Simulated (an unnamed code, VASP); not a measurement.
## Two plane-wave programs on KMgF3

File INCAR:

```
SYSTEM = KMgF3
PREC = Accurate
ENCUT = 840
EDIFF = 1E-7
ISMEAR = -1
SIGMA = 0.05
LREAL = .FALSE.
LASPH = .TRUE.
NELM = 120
ALGO = Normal
ISIF = 3
LWAVE = .FALSE.
LCHARG = .FALSE.
GGA = CA
IBRION = 2
NSW = 60
EDIFFG = -0.01
GGA_COMPAT = .FALSE.
NELMIN = 4
```

File KPOINTS:

```
Automatic mesh
0
G
  7 7 7
  0 0 0
```

POSCAR

```
KMgF3
1.0
    3.9859000000      0.0000000000      0.0000000000
    0.0000000000      3.9859000000      0.0000000000
    0.0000000000      0.0000000000      3.9859000000
K Mg F
1 1 3
Direct
    0.5000000000      0.5000000000      0.5000000000
    0.0000000000      0.0000000000      0.0000000000
    0.0000000000      0.0000000000      0.5000000000
    0.0000000000      0.5000000000      0.0000000000
    0.5000000000      0.0000000000      0.0000000000
```

File input.yaml:

```yaml
crystal:
  lattice:
    - [3.9859, 0.0, 0.0]
    - [0.0, 3.9859, 0.0]
    - [0.0, 0.0, 3.9859]
  atoms:
    - { symbol: K, position: [0.5, 0.5, 0.5] }
    - { symbol: Mg, position: [0.0, 0.0, 0.0] }
    - { symbol: F, position: [0.0, 0.0, 0.5] }
    - { symbol: F, position: [0.0, 0.5, 0.0] }
    - { symbol: F, position: [0.5, 0.0, 0.0] }
hamiltonian:
  xc: lda
  pseudopotentials: { kind: paw }
kpoints:
  mp_grid: { grid: [7, 7, 7] }
scf:
  occupations: { method: fermi_dirac, width: 0.05 }
output:
  forces: true
  stress: true
  eigenvalues: true
  write_density: true
  write_potential: true
  elf: true
  volumetric_format: npy
relax:
  f_tol: 0.01
  max_steps: 40
  cell: { stress_tol: 0.05 }
```

Alike in both runs: task relaxation of cell and atoms; functional LDA; k mesh 7 × 7 × 7; occupations fermi-dirac, width 0.05 eV; no spin polarisation.

|  | VASP | unnamed code |
| --- | --- | --- |
| version | VASP 6.6.1 | unnamed code |
| potentials or method | VASP PAW LDA potentials, release 64 (K_sv, Mg_sv, F) | unnamed-code PAW |
| plane-wave cutoff (eV) | 840 | 420 |
| valence electrons in the cell | 40 | 40 |

VASP gave:

* gap on the k mesh at the Fermi level, each at its own relaxed structure (eV): 7.42
* relaxed volume (Å³/atom): 12.00
* relaxed length of the cell vector where the two differ most in proportion (Å): 3.915

What did the unnamed code give for the same quantities?

gap on the k mesh at the Fermi level, each at its own relaxed structure (eV): 7.48; relaxed volume (Å³/atom): 11.94; relaxed length of the cell vector where the two differ most in proportion (Å): 3.908.

LDA's correlation is that of Perdew and Zunger in VASP and of Perdew and Wang (1992) in the unnamed code.

Noted on the unnamed code's run: odd divisions of the mesh miss points on the zone boundary, where band edges often lie, so the gap on the mesh can be too wide; the plane-wave basis is chosen anew once the cell has moved, so the energies of steps on either side of that aren't comparable.

Time and hardware:

- unnamed code: 6.9 s of wall time on 2 threads of an Intel Xeon 6975P-C (Granite Rapids), started by `dft run input.yaml --threads 2 --pin off --max-ram 5632MiB --backend cpu --events-out ev --progress --plain --runs-dir out`.

Each run was timed once on a shared host, so it is rough. The unnamed code's time covers its whole relaxation, of 7 steps. The unnamed code was a development build. These times show the scale of the cost.
